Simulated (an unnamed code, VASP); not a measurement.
# One calculation of GaSb, two programs

```
Ga Sb
1.0
     0.00000    3.05900    3.05900
     3.05900    0.00000    3.05900
     3.05900    3.05900    0.00000
Ga Sb
1 1
Direct
  0.98365 0.98365 0.01635
  0.75000 0.75000 0.75000
```

Change from the starting cell: all Ga atoms moved -0.100 Å, as atom 1 along Cartesian [0 0 1].

Alike in both runs: task single point; functional PBE; k mesh 14 × 14 × 14; occupations gaussian, width 0.15 eV; no spin polarisation.

```csv
,VASP,unnamed code
version,VASP 6.6.1,unnamed code
potentials or method,"VASP PAW PBE potentials, release 64 (Ga_d, Sb)","scalar-relativistic, plane waves, PAW"
plane-wave cutoff (eV),500,420
valence electrons in the cell,18,28
```

|  | VASP | unnamed code | unnamed code less VASP |
| --- | --- | --- | --- |
| gap on the k mesh at the Fermi level (eV) | 0.09 | 0.09 | +0.008 |
| least direct gap on the mesh (eV) | 0.22 | 0.21 | -0.005 |
| pressure (GPa) | 2.6 | 2.5 | -0.07 |
| traceless stress, the component that is largest in VASP (GPa) | 2.17 | 2.14 | -0.025 |
| rms of the force components (eV/Å) | 0.467 | 0.462 | -0.0046 |

Atom by atom the forces differ by 0.005 eV/Å (rms over components). The functional is the same, so the differences come from potentials, cutoffs and numerics. VASP's potentials hold 18 valence electrons a cell and the unnamed code's 28, so a difference there can come from the potentials and not from the codes.

Neither program's run includes spin-orbit coupling.

Run times:

|  | VASP | unnamed code |
| --- | --- | --- |
| wall time | not given | 12 s |
| run on | 1 core | 1 thread |
| processor | virtual AMD Turin | AMD EPYC 9R45 (Zen 5) |
| launch command | `mpirun -np 1 vasp_std > vasp.out` | `dft run input.yaml --threads 1 --pin off --max-ram 2560MiB --backend cpu --events-out ev --progress --plain --runs-dir out` |

Each run was timed once on a shared host, so it is rough. A time includes anything else that the run computed. The unnamed code was a development build. These times show the scale of the cost.
